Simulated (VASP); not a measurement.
Crystal: WSe3.

```
W Se
1.0
     5.17644    0.00000    0.00000
     0.00000    5.17644    0.00000
     0.00000    0.00000    5.17644
W Se
1 3
Direct
  0.00000 0.00000 0.00000
  0.00000 0.00000 0.50000
  0.00000 0.50000 0.00000
  0.50000 0.00000 0.00000
```

| Quantity | Value |
| --- | --- |
| Program | VASP 6.6.1 |
| Task | relaxation of cell and atoms |
| Functional | PBE |
| Potentials or basis | VASP PAW PBE potentials, release 64 (W_sv, Se) |
| Cutoff | 600 eV |
| k mesh | 8 × 8 × 8 |
| Occupations | gaussian, width 0.1 eV |
| Spin | no spin polarisation |

At the start: pressure -7.5 GPa; volume 34.68 Å³/atom.

How do energy, volume and symmetry change on relaxing?

Over 6 steps the energy falls by 118.5 meV/atom and the volume is 30.23 Å³/atom (-12.8 %); space group Pm-3m (No. 221, to 0.1 Å) before and after.

The path:
```csv
step,energy change (eV),largest force (eV/Å),pressure (GPa),volume (Å³)
1,0.0000,0.0000,-7.47,138.71
2,-0.1202,0.0000,10.25,108.71
3,-0.4738,0.0000,-0.15,121.16
4,-0.4739,0.0000,0.05,120.82
5,-0.4739,0.0000,-0.03,120.98
6,-0.4739,0.0000,0.00,120.92
```

Final structure:
```
CELL_PARAMETERS angstrom
4.94495 0.00000 0.00000
0.00000 4.94495 0.00000
0.00000 0.00000 4.94495
ATOMIC_POSITIONS crystal
W 0.00000 0.00000 0.00000
Se 0.00000 0.00000 0.50000
Se 0.00000 0.50000 0.00000
Se 0.50000 0.00000 0.00000
```

Run time: the PBE cell relaxation behind this (4 atoms in its input) needed 3.2 min on one MPI rank of Intel Xeon 6975P-C (Granite Rapids). The command was `mpirun -np 1 vasp_std > vasp.out`. The host was shared, so the time is rough.
